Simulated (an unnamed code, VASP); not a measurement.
**Ga: VASP beside the unnamed code**

The input INCAR:

```
SYSTEM = Ga
PREC = Accurate ; ENCUT = 500
EDIFF = 1E-6 ; ISMEAR = -1
SIGMA = 0.1 ; LREAL = .False.
LASPH = .True. ; NELM = 120
ALGO = Normal ; ISIF = 2
LWAVE = .False. ; LCHARG = .False.
GGA = B5 ; ALDAX = 1.0
AGGAX = 1.0 ; AGGAC = 1.0
ALDAC = 0.0 ; NBANDS = 20
GGA_COMPAT = .False.
```

The input KPOINTS:

```
Automatic mesh
0
Gamma
  13 13 10
  0 0 0
```

POSCAR

```
Ga
1.0
    1.4470974980     -4.1827966452      0.0227837405
    1.4470974980      4.1827966452      0.0227837405
   -0.0680356761      0.0000000000      3.6166481898
Ga
2
Direct
    0.8674099441      0.1325900559      0.2500000000
    0.1325900559      0.8674099441      0.7500000000
```

Input for the unnamed code:

```yaml
crystal:
  lattice:
    - [1.447097498, -4.1827966452, 0.0227837405]
    - [1.447097498, 4.1827966452, 0.0227837405]
    - [-0.0680356761, 0.0, 3.6166481898]
  atoms:
    - { symbol: Ga, position: [0.8674099441, 0.1325900559, 0.25] }
    - { symbol: Ga, position: [0.1325900559, 0.8674099441, 0.75] }
hamiltonian:
  xc: blyp
  pseudopotentials:
    kind: paw
    paw:
      Ga: "pseudopotentials/Ga.paw"
basis:
  ecutwfc: 420
  fft_grid_basis: typed
kpoints:
  mp_grid: { grid: [13, 13, 10], shift: [0, 0, 0] }
magnetization:
  spin_polarized: false
scf:
  occupations: { method: fermi_dirac, width: 0.1 }
  lower_state_search: "off"
output:
  stress: true
```

Alike in both runs: task single point; functional BLYP; k mesh 13 × 13 × 10; occupations fermi-dirac, width 0.1 eV; no spin polarisation.

```csv
,VASP,unnamed code
version,VASP 6.6.1,unnamed code
potentials or method,"VASP PAW PBE potentials, release 64 (Ga_d)","plane waves (420 eV) with PAW, scalar-relativistic"
plane-wave cutoff (eV),500,420
valence electrons in the cell,26,26
```

```csv
,VASP,unnamed code,unnamed code less VASP
pressure (GPa),-0.1,-0.1,+0.01
"traceless stress, the component that is largest in VASP (GPa)",0.23,0.22,-0.006
```

VASP's potentials were made for PBE, not for BLYP. The functional is the same, so the differences come from potentials, cutoffs and numerics.
